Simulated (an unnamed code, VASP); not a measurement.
Ir in VASP and in the unnamed code

The input INCAR:

```
SYSTEM = Ir
PREC = Accurate
ENCUT = 520
EDIFF = 1E-6
ISMEAR = 0
SIGMA = 0.1
LREAL = .FALSE.
LASPH = .TRUE.
NELM = 100
ALGO = Normal
ISIF = 2
LWAVE = .FALSE.
LCHARG = .FALSE.
LDIPOL = .TRUE.
IDIPOL = 3
DIPOL = 0.5 0.5 0.500
GGA = PE
NBANDS = 46
```

Contents of KPOINTS:

```
Automatic mesh
0
G
  13 13 1
  0 0 0
```

Contents of POSCAR:

```
Ir
1.0
    2.7369673168      0.0000000000      0.0000000000
    0.0000000000      2.7369673168      0.0000000000
    0.0000000000      0.0000000000     28.5472970472
Ir
8
Direct
    0.5000000000      0.5000000000      0.2627218958
    0.0000000000      0.0000000000      0.3305156399
    0.5000000000      0.5000000000      0.3983093839
    0.0000000000      0.0000000000      0.4661031280
    0.5000000000      0.5000000000      0.5338968720
    0.0000000000      0.0000000000      0.6016906161
    0.5000000000      0.5000000000      0.6694843601
    0.0000000000      0.0000000000      0.7372781042
```

Input for the unnamed code:

```yaml
crystal:
  lattice:
    - [2.7369673168, 0.0, 0.0]
    - [0.0, 2.7369673168, 0.0]
    - [0.0, 0.0, 28.5472970472]
  atoms:
    - { symbol: Ir, position: [0.5, 0.5, 0.2627218958] }
    - { symbol: Ir, position: [0.0, 0.0, 0.3305156399] }
    - { symbol: Ir, position: [0.5, 0.5, 0.3983093839] }
    - { symbol: Ir, position: [0.0, 0.0, 0.466103128] }
    - { symbol: Ir, position: [0.5, 0.5, 0.533896872] }
    - { symbol: Ir, position: [0.0, 0.0, 0.6016906161] }
    - { symbol: Ir, position: [0.5, 0.5, 0.6694843601] }
    - { symbol: Ir, position: [0.0, 0.0, 0.7372781042] }
basis:
  ecutwfc: 420
kpoints:
  mp_grid: { grid: [13, 13, 1] }
hamiltonian:
  xc: pbe
scf:
  occupations: { method: gaussian, width: 0.1 }
output:
  forces: true
  stress: true
  eigenvalues: true
  write_density: true
  write_potential: true
  elf: true
  volumetric_format: npy
efield:
  axis: 3
  dipole_correction: true
  ramp_width: 0.04
```

Alike in both runs: task single point; functional PBE; k mesh 13 × 13 × 1; occupations gaussian, width 0.1 eV; no spin polarisation.

```csv
,VASP,unnamed code
version,VASP 6.6.1,unnamed code
potentials or method,"VASP PAW PBE potentials, release 64 (Ir)","scalar-relativistic, plane waves, PAW"
plane-wave cutoff (eV),520,420
valence electrons in the cell,72,136
```

|  | VASP | unnamed code | unnamed code less VASP |
| --- | --- | --- | --- |
| gap on the k mesh at the Fermi level (eV) | none | none | - |
| rms of the force components (eV/Å) | 0.388 | 0.395 | +0.0075 |

Atom by atom the forces differ by 0.010 eV/Å (rms over components). A gap of «none» marks a metal or a gap that the smearing closes. The functional is the same, so the differences come from potentials, cutoffs and numerics. VASP's potentials hold 72 valence electrons a cell and the unnamed code's 136, so a difference there can come from the potentials and not from the codes. The unnamed code's warnings: xc potential rough in thin density.

Spin-orbit coupling is off throughout.

How long it took:

- unnamed code: 38 s of wall time on 2 threads of an Arm Neoverse V1, started by `dft run input.yaml --threads 2 --pin off --max-ram 5120MiB --backend cpu --events-out ev --progress --plain --runs-dir out`.

Each run was timed once on a host shared with other jobs, which can slow it. A run may also have computed things that aren't shown. The unnamed code was a development build.
